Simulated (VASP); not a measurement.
# ZnO (I-43m) in VASP: single point with PBE

Aim: the single point of ZnO with PBE.

Everything below comes from runs of VASP 6.6.1. Logs are shortened: lines on timing, memory, paths and dates and some standing lists are left out, and cuts for length are marked.

**1. The cell of the first run**

The structure is cubic, space group I-43m (No. 217). Conventional cell: a = 6.270 Å, b = 6.270 Å, c = 6.270 Å, α = 90.00°, β = 90.00°, γ = 90.00°. Within 2.5 Å of Zn (site symmetry 3m) lie 4 O at 1.88 to 2.05 Å. Within 2.5 Å of O (site symmetry 3m) lie 4 Zn at 1.88 to 2.05 Å.

**2. Single point, PBE**

POSCAR

```
ZnO
1.0
   -3.1350434774      3.1350434774      3.1350434774
    3.1350434774     -3.1350434774      3.1350434774
    3.1350434774      3.1350434774     -3.1350434774
Zn O
4 4
Direct
    0.3295250965      0.3295250965      0.3295250965
    0.0000000000      0.0000000000      0.6704749035
    0.0000000000      0.6704749035      0.0000000000
    0.6704749035      0.0000000000      0.0000000000
    0.6762592750      0.6762592750      0.6762592750
    0.0000000000      0.0000000000      0.3237407250
    0.0000000000      0.3237407250      0.0000000000
    0.3237407250      0.0000000000      0.0000000000
```

INCAR.step1

```
ALGO     = Normal         # electronic algorithm
EDIFF    = 1E-6           # SCF threshold, eV
ENCUT    = 520            # plane-wave cutoff, eV
GGA      = PE             # functional
ISIF     = 2              # what is computed and relaxed
ISMEAR   = 0              # smearing method
LASPH    = T              # aspherical terms in the spheres
LCHARG   = T              # write CHGCAR
LREAL    = F              # projectors in reciprocal space
LWAVE    = F              # write WAVECAR
NBANDS   = 46             # bands
NELM     = 80             # most SCF steps
PREC     = Accurate       # precision mode
SIGMA    = 0.02           # smearing width, eV
```

KPOINTS.step1

```
k-points
0
Gamma
  6 6 6
```

INCAR.step2

```
ALGO     = Normal         # electronic algorithm
EDIFF    = 1E-6           # SCF threshold, eV
ENCUT    = 520            # plane-wave cutoff, eV
GGA      = PE             # functional
ICHARG   = 11             # starting density
ISIF     = 2              # what is computed and relaxed
ISMEAR   = -5             # smearing method
LASPH    = T              # aspherical terms in the spheres
LCHARG   = F              # write CHGCAR
LORBIT   = 11             # projections on sites
LREAL    = F              # projectors in reciprocal space
LWAVE    = F              # write WAVECAR
NBANDS   = 46             # bands
NEDOS    = 2001           # points of the DOS
NELM     = 80             # most SCF steps
PREC     = Accurate       # precision mode
SIGMA    = 0.02           # smearing width, eV
```

KPOINTS.step2

```
k-points
0
Gamma
  9 9 9
```

Potentials or basis: VASP PAW PBE potentials, release 64 (Zn, O).

The run is started by

```console
cat potpaw_PBE.64/Zn/POTCAR potpaw_PBE.64/O/POTCAR > POTCAR
cp INCAR.step1 INCAR
cp KPOINTS.step1 KPOINTS
mpirun -np 1 vasp_std > vasp.out
cp INCAR.step2 INCAR
cp KPOINTS.step2 KPOINTS
mpirun -np 1 vasp_std > vasp.out
```

OUTCAR:

```text
EDIFF = 1E-6
   ENCUT = 520
   GGA = PE
   ICHARG = 11
   ISIF = 2
   ISMEAR = -5
   LASPH = T
   LORBIT = 11
   LREAL = F
   NELM = 80
   PREC = Accurate

 ion  position               nearest neighbor table
   1  0.330  0.330  0.330-   5 1.88   6 2.05   7 2.05   8 2.05   2 2.92   3 2.92   4 2.92
   2  0.000  0.000  0.670-   6 1.88   5 2.05   7 2.05   8 2.05   3 2.92   4 2.92   1 2.92
   3  0.000  0.670  0.000-   7 1.88   6 2.05   5 2.05   8 2.05   2 2.92   4 2.92   1 2.92
   4  0.670  0.000  0.000-   8 1.88   6 2.05   7 2.05   5 2.05   2 2.92   3 2.92   1 2.92
   5  0.676  0.676  0.676-   1 1.88   2 2.05   3 2.05   4 2.05
   6  0.000  0.000  0.324-   2 1.88   1 2.05   3 2.05   4 2.05
   7  0.000  0.324  0.000-   3 1.88   2 2.05   1 2.05   4 2.05
   8  0.324  0.000  0.000-   4 1.88   2 2.05   3 2.05   1 2.05

  LATTYP: Found a body centered cubic cell.
 ALAT       =     6.2700869548

  Lattice vectors:

 A1 = (  -3.1350434774,   3.1350434774,   3.1350434774)
 A2 = (   3.1350434774,  -3.1350434774,   3.1350434774)
 A3 = (   3.1350434774,   3.1350434774,  -3.1350434774)

Analysis of symmetry for initial positions (statically):
=====================================================================
 Subroutine PRICEL returns:
 Original cell was already a primitive cell.

 Routine SETGRP: Setting up the symmetry group for a
 body centered cubic supercell.

 Subroutine GETGRP returns: Found 24 space group operations
 (whereof 24 operations were pure point group operations)
 out of a pool of 48 trial point group operations.

The static configuration has the point symmetry T_d .

Analysis of symmetry for dynamics (positions and initial velocities):
=====================================================================
 Subroutine PRICEL returns:
 Original cell was already a primitive cell.

 Routine SETGRP: Setting up the symmetry group for a
 body centered cubic supercell.

 Subroutine GETGRP returns: Found 24 space group operations
 (whereof 24 operations were pure point group operations)
 out of a pool of 48 trial point group operations.

The dynamic configuration has the point symmetry T_d .

 Subroutine INISYM returns: Found 24 space group operations
 (whereof 24 operations are pure point group operations),
 and found     1 'primitive' translations

----------------------------------------------------------------------------------------

                                     Primitive cell

  volume of cell :     123.2511

  direct lattice vectors                    reciprocal lattice vectors
    -3.135043477  3.135043477  3.135043477     0.000000000  0.159487421  0.159487421
     3.135043477 -3.135043477  3.135043477     0.159487421  0.000000000  0.159487421
     3.135043477  3.135043477 -3.135043477     0.159487421  0.159487421  0.000000000

  length of vectors
     5.430054587  5.430054587  5.430054587     0.225549274  0.225549274  0.225549274

  position of ions in fractional coordinates (direct lattice)
     0.329525096  0.329525096  0.329525096
     0.000000000  0.000000000  0.670474904
     0.000000000  0.670474904  0.000000000
     0.670474904  0.000000000  0.000000000
     0.676259275  0.676259275  0.676259275
     0.000000000  0.000000000  0.323740725
     0.000000000  0.323740725  0.000000000
     0.323740725  0.000000000  0.000000000

  ion indices of the primitive-cell ions
   primitive index   ion index
                 1           1
                 2           2
                 3           3
                 4           4
                 5           5
                 6           6
                 7           7
                 8           8

----------------------------------------------------------------------------------------

 KPOINTS: k-points

Automatic generation of k-mesh.
 Grid dimensions read from file:
 generate k-points for:    9    9    9

 Generating k-lattice:

  Cartesian coordinates                     Fractional coordinates (reciprocal lattice)
     0.000000000  0.017720825  0.017720825     0.111111111  0.000000000  0.000000000
     0.017720825  0.000000000  0.017720825     0.000000000  0.111111111  0.000000000
     0.017720825  0.017720825  0.000000000     0.000000000  0.000000000  0.111111111

  Length of vectors
     0.025061030  0.025061030  0.025061030

  Shift w.r.t. Gamma in fractional coordinates (k-lattice)
     0.000000000  0.000000000  0.000000000

 TETIRR: Found    774 inequivalent tetrahedra from     4374

 Subroutine IBZKPT returns following result:
 ===========================================

 Found     35 irreducible k-points:

 Following reciprocal coordinates:
            Coordinates               Weight
  0.000000  0.000000  0.000000      1.000000
  0.111111  0.000000  0.000000     12.000000
  0.222222  0.000000  0.000000     12.000000
  0.333333  0.000000  0.000000     12.000000
  0.444444  0.000000  0.000000     12.000000
  0.111111  0.111111  0.000000     24.000000
[... 16 lines left out ...]
 -0.333333  0.444444  0.111111     48.000000
 -0.444444 -0.444444  0.111111     24.000000
 [... further k-points ...]
   k-points           NKPTS =     35   k-points in BZ     NKDIM =     35   number of bands    NBANDS=     46
   number of dos      NEDOS =   2001   number of ions     NIONS =      8
   total plane-waves  NPLWV =  64000
   dimension x,y,z NGX =    40 NGY =   40 NGZ =   40
   dimension x,y,z NGXF=    80 NGYF=   80 NGZF=   80
   ions per type =               4   4
   NGX,Y,Z   is equivalent  to a cutoff of  12.25, 12.25, 12.25 a.u.
   NGXF,Y,Z  is equivalent  to a cutoff of  24.49, 24.49, 24.49 a.u.
 SYSTEM =  unknown system
   PREC   = accura    normal or accurate (medium, high low for compatibility)
   ISTART =      0    job   : 0-new  1-cont  2-samecut
   ICHARG =     11    charge: 1-file 2-atom 10-const
   ISPIN  =      1    spin polarized calculation?
   LNONCOLLINEAR =      F non collinear calculations
   LSORBIT =      F    spin-orbit coupling
   LASPH  =      T    aspherical Exc in radial PAW
   ENCUT  =  520.0 eV  38.22 Ry    6.18 a.u.  10.10 10.10 10.10*2*pi/ulx,y,z
   NELM   =     80;   NELMIN=  2; NELMDL=  0     # of ELM steps
   EDIFF  = 0.1E-05   stopping-criterion for ELM
   LREAL  =      F    real-space projection
   EDIFFG = 0.1E-04   stopping-criterion for IOM
   NSW    =      0    number of steps for IOM
   IBRION =     -1    ionic relax: 0-MD 1-quasi-New 2-CG
   NFREE  =      0    steps in history (QN), initial steepest desc. (CG)
   ISIF   =      2    stress and relaxation
   ISYM   =      2    0-nonsym 1-usesym 2-fastsym
   POTIM  = 0.5000    time-step for ionic-motion
   TEBEG  =    0.0;   TEEND  =   0.0 temperature during run
   PSTRESS=    0.0 pullay stress
   NELECT =      72.0000    total number of electrons
   NUPDOWN=      -1.0000    fix difference up-down
   EMIN   =  10.00;   EMAX   =-10.00  energy-range for DOS
   EFERMI =   0.00;   METHOD = LEGACY
   ISMEAR =    -5;   SIGMA  =   0.02  broadening in eV -4-tet -1-fermi 0-gaus
   EFERMI_NEDOS =   21; number of points for ismear=-14 and -15
   IALGO  =     38    algorithm
   IMIX   =      4    mixing-type and parameters
     AMIX     =   0.40;   BMIX     =  1.00
     AMIX_MAG =   1.60;   BMIX_MAG =  1.00
  volume/ion in A,a.u.               =      15.41       103.97
  Fermi-wavevector in a.u.,A,eV,Ry     =   1.368533  2.586153 25.482133  1.872884
  Thomas-Fermi vector in A             =   2.494489
   LORBIT       =     11    0 simple, 1 ext, 2 COOP (PROOUT), +10 PAW based schemes
   GGA     = PE    functional components
   LHFCALC =     F    Hartree Fock is set to
   AEXX    =    0.0000 exact exchange contribution
   IVDW    =     0    specifies the selected vdW correction
   LEPSILON=     F    determine dielectric tensor
   LRPA    =     F    only Hartree local field effects (RPA)
 non-spin polarized calculation
 Fermi weights with tetrahedron method with Bloechl corrections
  energy-cutoff  :      520.00
  volume of cell :      123.25
 maximum number of plane-waves:      3341

 number of electron      72.0000020 magnetization

 Free energy of the ion-electron system (eV)
  ---------------------------------------------------
  ext. energy  EPLUGINS =         0.00000000
  ---------------------------------------------------
  free energy    TOTEN  =       -34.84851656 eV

  energy without entropy =      -34.84851656  energy(sigma->0) =      -34.84851656

 E-fermi :  -0.6075     XC(G=0):  -9.2026

 val. band max:       -0.6128517511   @ k =   0.0000   0.0000   0.0000
 cond. band min:       0.7145186886   @ k =   0.0000   0.0000   0.0000
 fundamental gap:      1.3273704397
 Fermi energy:        -0.6075317025

 k-point     1 :       0.0000    0.0000    0.0000
  band No.  band energies     occupation
      1     -18.0976      2.00000
      2     -17.2136      2.00000
      3     -17.2136      2.00000
      4     -17.2135      2.00000
      5      -6.1641      2.00000
      6      -6.1641      2.00000
[... 38 lines left out ...]
     45       8.1098      0.00000
     46       9.0477      0.00000

 k-point     2 :       0.1111    0.0000    0.0000
  band No.  band energies     occupation
      1     -18.0767      2.00000
      2     -17.2273      2.00000
      3     -17.2233      2.00000
      4     -17.2139      2.00000
      5      -6.2670      2.00000
      6      -6.1909      2.00000
[... 38 lines left out ...]
     45       8.3741      0.00000
     46       8.7551      0.00000

 k-point     3 :       0.2222    0.0000    0.0000
  band No.  band energies     occupation
      1     -18.0186      2.00000
      2     -17.2692      2.00000
      3     -17.2459      2.00000
      4     -17.2148      2.00000
      5      -6.4830      2.00000
      6      -6.2503      2.00000
[... 1018 lines left out ...]
     45       9.2526      0.00000
     46       9.8208      0.00000

 k-point    24 :      -0.4444   -0.4444    0.1111
  band No.  band energies     occupation
      1     -17.8232      2.00000
      2     -17.3865      2.00000
      3     -17.3215      2.00000
      4     -17.2363      2.00000
      5      -7.0746      2.00000
      6      -6.1123      2.00000
[... 38 lines left out ...]
     45       9.4827      0.00000
     46       9.8643      0.00000

 [... further k-points ...]
[... 5 lines left out ...]
  --------------------------------------------------------------------------------------
  -------------------------------------------------------------------------------------
  Total        0.6457013      0.6457013      0.6457013      0.0000000      0.0000000     -0.0000000
  in kB        8.3936634      8.3936634      8.3936634      0.0000000      0.0000000     -0.0000000
  external PRESSURE =       8.3936634 kB  Pullay stress =       0.0000000 kB

 VOLUME and BASIS-vectors are now :
 -----------------------------------------------------------------------------
  energy-cutoff  :      520.00
  volume of cell :      123.25
      direct lattice vectors                 reciprocal lattice vectors
    -3.135043477  3.135043477  3.135043477     0.000000000  0.159487421  0.159487421
     3.135043477 -3.135043477  3.135043477     0.159487421  0.000000000  0.159487421
     3.135043477  3.135043477 -3.135043477     0.159487421  0.159487421  0.000000000

 POSITION                                       TOTAL-FORCE (eV/Angst)
 -----------------------------------------------------------------------------------
      1.03308      1.03308      1.03308         0.000676      0.000676      0.000676
      2.10197      2.10197     -2.10197        -0.000676     -0.000676      0.000676
      2.10197     -2.10197      2.10197        -0.000676      0.000676     -0.000676
     -2.10197      2.10197      2.10197         0.000676     -0.000676     -0.000676
      2.12010      2.12010      2.12010         0.008471      0.008471      0.008471
      1.01494      1.01494     -1.01494        -0.008471     -0.008471      0.008471
      1.01494     -1.01494      1.01494        -0.008471      0.008471     -0.008471
     -1.01494      1.01494      1.01494         0.008471     -0.008471     -0.008471
 -----------------------------------------------------------------------------------
    total drift:                                0.000031      0.000031      0.000037

  FREE ENERGIE OF THE ION-ELECTRON SYSTEM (eV)
  ---------------------------------------------------
  free  energy   TOTEN  =       -34.8485165648 eV

  energy  without entropy=      -34.8485165648  energy(sigma->0) =      -34.84851656

 total charge

# of ion       s       p       d       tot
------------------------------------------
    1        0.463   0.448   9.886  10.797
    2        0.463   0.448   9.886  10.797
    3        0.463   0.448   9.886  10.797
    4        0.463   0.448   9.886  10.797
    5        1.551   3.441   0.000   4.992
    6        1.551   3.441   0.000   4.992
    7        1.551   3.441   0.000   4.992
    8        1.551   3.441   0.000   4.992
--------------------------------------------------
tot          8.053  15.558  39.545  63.157
```

Wall time 2.2 min (1 thread of AMD EPYC 9R45 (Zen 5), shared host); peak memory 0.28 GiB.

What came out:

| Property | Result |
| --- | --- |
| Valence electrons inside the program's atomic spheres | Zn 10.80; O 4.99 |

Levels at points of the mesh, in eV from the valence-band top:
```tsv
k point	band 32	band 33	band 34	band 35	band 36	band 37	band 38	band 39	band 40	band 41
(0.00, 0.00, 0.00)	-0.70	-0.70	0.00	0.00	0.00	1.33	7.89	7.89	7.89	8.13
```
